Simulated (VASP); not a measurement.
Y, 2 atoms in the cell. It takes space group Fd-3m (No. 227, cubic). The conventional cell has a = 7.176 Å, b = 7.176 Å, c = 7.176 Å, α = 90.00°, β = 90.00°, γ = 90.00°. Within 4.1 Å of Y (site symmetry -43m) lie 4 Y at 3.11 Å.  This cell differs from its parent crystal: volume scaled by 1.06.

```yaml
Program: VASP 6.6.1
Task: electric field gradients
Functional: PBE
Potentials_or_basis: VASP PAW PBE potentials, release 64 (Y_sv)
Cutoff: 520 eV
k_mesh: 9 × 9 × 9
Occupations: fermi-dirac, width 0.05 eV
Spin: no spin polarisation
Dipole_correction: no
Further_INCAR_settings: ALGO = Normal; EDIFF = 1e-08; NBANDS = 18
```

Potentials or basis: VASP PAW PBE potentials, release 64 (Y_sv).

Run with:

```sh
$ cat potpaw_PBE.64/Y_sv/POTCAR > POTCAR
$ mpirun -np 1 vasp_std > vasp.out
```

Hardware: 1 thread of Intel(R) Xeon(R) Platinum 8375C CPU @ 2.90GHz (Ice Lake), on a shared host.

Q: Estimate the wall time of this run.

A: Run time: 60 s on 1 thread of Intel(R) Xeon(R) Platinum 8375C CPU @ 2.90GHz (Ice Lake), with other jobs on the host, peak memory 0.27 GiB. Counts: scf iterations 15, k points 35.
